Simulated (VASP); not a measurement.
# YRe3 (Pm-3m) in VASP: a series of runs, part 2 of 3

VASP 6.6.1. Earlier steps stand in the parts before.

**3. Single point, PBE**

INCAR

```
SYSTEM = YRe3
PREC     = Accurate       ! precision mode
ENCUT    = 520            ! plane-wave cutoff, eV
EDIFF    = 1E-6           ! SCF threshold, eV
ISMEAR   = 0              ! smearing method
SIGMA    = 0.05           ! smearing width, eV
LREAL    = .FALSE.        ! projectors in reciprocal space
LASPH    = .TRUE.         ! aspherical terms in the spheres
NELM     = 80             ! most SCF steps
ALGO     = Normal         ! electronic algorithm
ISIF     = 2              ! what is computed and relaxed
LWAVE    = .FALSE.        ! write WAVECAR
LCHARG   = .FALSE.        ! write CHGCAR
GGA      = PE             ! functional
NBANDS   = 24             ! bands
```

KPOINTS

```
regular mesh
0
G
  8 8 8
  0 0 0
```

POSCAR

```
YRe3
1.0
    4.1143635288      0.0000000000      0.0000000000
    0.0000000000      4.1143635288      0.0000000000
    0.0000000000      0.0000000000      4.1143635288
Y Re
1 3
Direct
    0.0000000000      0.0000000000      0.0000000000
    0.0000000000      0.5000000000      0.5000000000
    0.5000000000      0.5000000000      0.0000000000
    0.5000000000      0.0000000000      0.5000000000
```

Potentials or basis: VASP PAW PBE potentials, release 64 (Y_sv, Re).

Started as:

```console
$ cat potpaw_PBE.64/Y_sv/POTCAR potpaw_PBE.64/Re/POTCAR > POTCAR
$ mpirun -np 1 vasp_std > vasp.out
```

OUTCAR:

```text
SYSTEM = YRe3
   PREC = Accurate
   ENCUT = 520
   EDIFF = 1E-6
   ISMEAR = 0
   LREAL = .FALSE.
   LASPH = .TRUE.
   NELM = 80
   ISIF = 2
   GGA = PE

 ion  position               nearest neighbor table
   1  0.000  0.000  0.000-   2 2.91   3 2.91   4 2.91   2 2.91   4 2.91   2 2.91   3 2.91   2 2.91
                             3 2.91   4 2.91   4 2.91   3 2.91
   2  0.000  0.500  0.500-   1 2.91   3 2.91   4 2.91   1 2.91   3 2.91   1 2.91   4 2.91   1 2.91
                             3 2.91   4 2.91   3 2.91   4 2.91
   3  0.500  0.500  0.000-   1 2.91   2 2.91   4 2.91   2 2.91   4 2.91   1 2.91   4 2.91   4 2.91
                             1 2.91   2 2.91   2 2.91   1 2.91
   4  0.500  0.000  0.500-   1 2.91   2 2.91   3 2.91   1 2.91   3 2.91   2 2.91   3 2.91   3 2.91
                             1 2.91   2 2.91   1 2.91   2 2.91

  LATTYP: Found a simple cubic cell.
 ALAT       =     4.1143635288

  Lattice vectors:

 A1 = (   4.1143635288,   0.0000000000,   0.0000000000)
 A2 = (   0.0000000000,   4.1143635288,   0.0000000000)
 A3 = (   0.0000000000,   0.0000000000,   4.1143635288)

Analysis of symmetry for initial positions (statically):
=====================================================================
 Subroutine PRICEL returns:
 Original cell was already a primitive cell.

 Routine SETGRP: Setting up the symmetry group for a
 simple cubic supercell.

 Subroutine GETGRP returns: Found 48 space group operations
 (whereof 48 operations were pure point group operations)
 out of a pool of 48 trial point group operations.

The static configuration has the point symmetry O_h .

Analysis of symmetry for dynamics (positions and initial velocities):
=====================================================================
 Subroutine PRICEL returns:
 Original cell was already a primitive cell.

 Routine SETGRP: Setting up the symmetry group for a
 simple cubic supercell.

 Subroutine GETGRP returns: Found 48 space group operations
 (whereof 48 operations were pure point group operations)
 out of a pool of 48 trial point group operations.

The dynamic configuration has the point symmetry O_h .

 Subroutine INISYM returns: Found 48 space group operations
 (whereof 48 operations are pure point group operations),
 and found     1 'primitive' translations

----------------------------------------------------------------------------------------

                                     Primitive cell

  volume of cell :      69.6479

  direct lattice vectors                    reciprocal lattice vectors
     4.114363529  0.000000000  0.000000000     0.243050959  0.000000000  0.000000000
     0.000000000  4.114363529  0.000000000     0.000000000  0.243050959  0.000000000
     0.000000000  0.000000000  4.114363529     0.000000000  0.000000000  0.243050959

  length of vectors
     4.114363529  4.114363529  4.114363529     0.243050959  0.243050959  0.243050959

  position of ions in fractional coordinates (direct lattice)
     0.000000000  0.000000000  0.000000000
     0.000000000  0.500000000  0.500000000
     0.500000000  0.500000000  0.000000000
     0.500000000  0.000000000  0.500000000

  ion indices of the primitive-cell ions
   primitive index   ion index
                 1           1
                 2           2
                 3           3
                 4           4

----------------------------------------------------------------------------------------

 KPOINTS: regular mesh

Automatic generation of k-mesh.
 Grid dimensions read from file:
 generate k-points for:    8    8    8

 Generating k-lattice:

  Cartesian coordinates                     Fractional coordinates (reciprocal lattice)
     0.030381370  0.000000000  0.000000000     0.125000000  0.000000000  0.000000000
     0.000000000  0.030381370  0.000000000     0.000000000  0.125000000  0.000000000
     0.000000000  0.000000000  0.030381370     0.000000000  0.000000000  0.125000000

  Length of vectors
     0.030381370  0.030381370  0.030381370

  Shift w.r.t. Gamma in fractional coordinates (k-lattice)
     0.000000000  0.000000000  0.000000000

 Subroutine IBZKPT returns following result:
 ===========================================

 Found     35 irreducible k-points:

 Following reciprocal coordinates:
            Coordinates               Weight
  0.000000  0.000000  0.000000      1.000000
  0.125000  0.000000  0.000000      6.000000
  0.250000  0.000000  0.000000      6.000000
  0.375000  0.000000  0.000000      6.000000
  0.500000  0.000000  0.000000      3.000000
  0.125000  0.125000  0.000000     12.000000
[... 16 lines left out ...]
  0.375000  0.375000  0.125000     24.000000
  0.500000  0.375000  0.125000     24.000000
 [... further k-points ...]
   k-points           NKPTS =     35   k-points in BZ     NKDIM =     35   number of bands    NBANDS=     24
   number of dos      NEDOS =    301   number of ions     NIONS =      4
   total plane-waves  NPLWV =  32768
   dimension x,y,z NGX =    32 NGY =   32 NGZ =   32
   dimension x,y,z NGXF=    64 NGYF=   64 NGZF=   64
   ions per type =               1   3
   NGX,Y,Z   is equivalent  to a cutoff of  12.93, 12.93, 12.93 a.u.
   NGXF,Y,Z  is equivalent  to a cutoff of  25.86, 25.86, 25.86 a.u.
 SYSTEM =  YRe3
   PREC   = accura    normal or accurate (medium, high low for compatibility)
   ISTART =      0    job   : 0-new  1-cont  2-samecut
   ICHARG =      2    charge: 1-file 2-atom 10-const
   ISPIN  =      1    spin polarized calculation?
   LNONCOLLINEAR =      F non collinear calculations
   LSORBIT =      F    spin-orbit coupling
   LASPH  =      T    aspherical Exc in radial PAW
   ENCUT  =  520.0 eV  38.22 Ry    6.18 a.u.   7.65  7.65  7.65*2*pi/ulx,y,z
   NELM   =     80;   NELMIN=  2; NELMDL= -5     # of ELM steps
   EDIFF  = 0.1E-05   stopping-criterion for ELM
   LREAL  =      F    real-space projection
   EDIFFG = 0.1E-04   stopping-criterion for IOM
   NSW    =      0    number of steps for IOM
   IBRION =     -1    ionic relax: 0-MD 1-quasi-New 2-CG
   NFREE  =      0    steps in history (QN), initial steepest desc. (CG)
   ISIF   =      2    stress and relaxation
   ISYM   =      2    0-nonsym 1-usesym 2-fastsym
   POTIM  = 0.5000    time-step for ionic-motion
   TEBEG  =    0.0;   TEEND  =   0.0 temperature during run
   PSTRESS=    0.0 pullay stress
   NELECT =      32.0000    total number of electrons
   NUPDOWN=      -1.0000    fix difference up-down
   EMIN   =  10.00;   EMAX   =-10.00  energy-range for DOS
   EFERMI =   0.00;   METHOD = LEGACY
   ISMEAR =     0;   SIGMA  =   0.05  broadening in eV -4-tet -1-fermi 0-gaus
   EFERMI_NEDOS =   21; number of points for ismear=-14 and -15
   IALGO  =     38    algorithm
   IMIX   =      4    mixing-type and parameters
     AMIX     =   0.40;   BMIX     =  1.00
     AMIX_MAG =   1.60;   BMIX_MAG =  1.00
  volume/ion in A,a.u.               =      17.41       117.50
  Fermi-wavevector in a.u.,A,eV,Ry     =   1.263249  2.387194 21.712137  1.595797
  Thomas-Fermi vector in A             =   2.396615
   LORBIT       =      0    0 simple, 1 ext, 2 COOP (PROOUT), +10 PAW based schemes
   GGA     = PE    functional components
   LHFCALC =     F    Hartree Fock is set to
   AEXX    =    0.0000 exact exchange contribution
   IVDW    =     0    specifies the selected vdW correction
   LEPSILON=     F    determine dielectric tensor
   LRPA    =     F    only Hartree local field effects (RPA)
 non-spin polarized calculation
 Gauss-broadening in eV      SIGMA  =   0.05
  energy-cutoff  :      520.00
  volume of cell :       69.65
 maximum number of plane-waves:      1924
 NGX is ok and might be reduce to    32

 number of electron      32.0000002 magnetization

 Free energy of the ion-electron system (eV)
  ---------------------------------------------------
  ext. energy  EPLUGINS =         0.00000000
  ---------------------------------------------------
  free energy    TOTEN  =       -40.84553744 eV

  energy without entropy =      -40.84042655  energy(sigma->0) =      -40.84298199

 E-fermi :   6.0650     XC(G=0): -12.6347

 val. band max:        6.0376887478   @ k =   0.5000   0.3750   0.3750
 cond. band min:       6.0698089296   @ k =   0.2500   0.2500   0.0000
 fundamental gap:      0.0321201819
 Fermi energy:         6.0650300389

 k-point     1 :       0.0000    0.0000    0.0000
  band No.  band energies     occupation
      1     -34.4244      2.00000
      2     -14.6300      2.00000
      3     -14.6300      2.00000
      4     -14.6300      2.00000
      5      -1.9116      2.00000
      6       1.1732      2.00000
[... 637 lines left out ...]
     23      10.6313      0.00000
     24      10.7893      0.00000

 [... further k-points ...]
[... 5 lines left out ...]
  --------------------------------------------------------------------------------------
  -------------------------------------------------------------------------------------
  Total       -0.1843562     -0.1843562     -0.1843562      0.0000000      0.0000000     -0.0000000
  in kB       -4.2409218     -4.2409218     -4.2409218      0.0000000      0.0000000     -0.0000000
  external PRESSURE =      -4.2409218 kB  Pullay stress =       0.0000000 kB

 VOLUME and BASIS-vectors are now :
 -----------------------------------------------------------------------------
  energy-cutoff  :      520.00
  volume of cell :       69.65
      direct lattice vectors                 reciprocal lattice vectors
     4.114363529  0.000000000  0.000000000     0.243050959  0.000000000  0.000000000
     0.000000000  4.114363529  0.000000000     0.000000000  0.243050959  0.000000000
     0.000000000  0.000000000  4.114363529     0.000000000  0.000000000  0.243050959

 POSITION                                       TOTAL-FORCE (eV/Angst)
 -----------------------------------------------------------------------------------
      0.00000      0.00000      0.00000         0.000000      0.000000      0.000000
      0.00000      2.05718      2.05718         0.000000      0.000000      0.000000
      2.05718      2.05718      0.00000         0.000000      0.000000      0.000000
      2.05718      0.00000      2.05718         0.000000      0.000000      0.000000
 -----------------------------------------------------------------------------------
    total drift:                                0.000000     -0.000000     -0.000000

  FREE ENERGIE OF THE ION-ELECTRON SYSTEM (eV)
  ---------------------------------------------------
  free  energy   TOTEN  =       -40.8455374406 eV

  energy  without entropy=      -40.8404265452  energy(sigma->0) =      -40.84298199
```

It took 26 s on 1 thread of Intel Xeon 6975P-C (Granite Rapids), shared host; peak memory 0.22 GiB.

Results:

```
Free energy            : -40.8455 eV
Pressure               : -0.4 GPa
Band gap on the k mesh : zero (bands 16 and 17 overlap by 2.04 eV)
```

Caveat: spin-orbit coupling is left out, which moves the levels of the heavy elements.

**4. Single point, PBEsol**

INCAR

```
SYSTEM = YRe3
PREC = Accurate
ENCUT = 520
EDIFF = 1E-6
ISMEAR = 0
SIGMA = 0.05
LREAL = .FALSE.
LASPH = .TRUE.
NELM = 100
ALGO = Fast
ISIF = 2
LWAVE = .FALSE.
LCHARG = .FALSE.
GGA = PS
NBANDS = 24
```

KPOINTS

```
Automatic mesh
0
G
  8 8 8
  0 0 0
```

POSCAR is that of step 3.

Started as:

```console
$ cat potpaw_PBE.64/Y_sv/POTCAR potpaw_PBE.64/Re/POTCAR > POTCAR
$ mpirun -np 1 vasp_std > vasp.out
```

It took 52 s on 1 thread of Intel Xeon 6975P-C (Granite Rapids), shared host; peak memory 0.22 GiB.

The run converged. Its results:

- Free energy: -43.9280 eV
- Pressure: -7.6 GPa
- Band gap on the k mesh: zero (bands 16 and 17 overlap by 2.04 eV)

Levels at points of the mesh, in eV from the Fermi level:
```tsv
k point	band 13	band 14	band 15	band 16	band 17	band 18	band 19	band 20
(0.00, 0.00, 0.00)	-0.55	-0.55	1.75	1.75	3.17	3.42	3.42	3.42
(0.50, 0.00, 0.00)	-1.76	-1.76	-0.63	-0.29	0.26	0.64	0.64	2.11
(0.50, 0.50, 0.00)	-1.72	-1.55	-1.55	-0.37	-0.10	0.02	0.02	0.98
(0.50, 0.50, 0.50)	-0.73	-0.73	0.05	0.05	0.12	1.77	1.77	1.77
```

Caveat: the cell stands under tension; the PAW data sets were made with another functional, which shifts forces and pressure a little; spin-orbit coupling is left out, which moves the levels of the heavy elements.

(Continued in part 3 of 3.)

The gap in the log of VASP goes by the Fermi energy; the results here count the filled bands.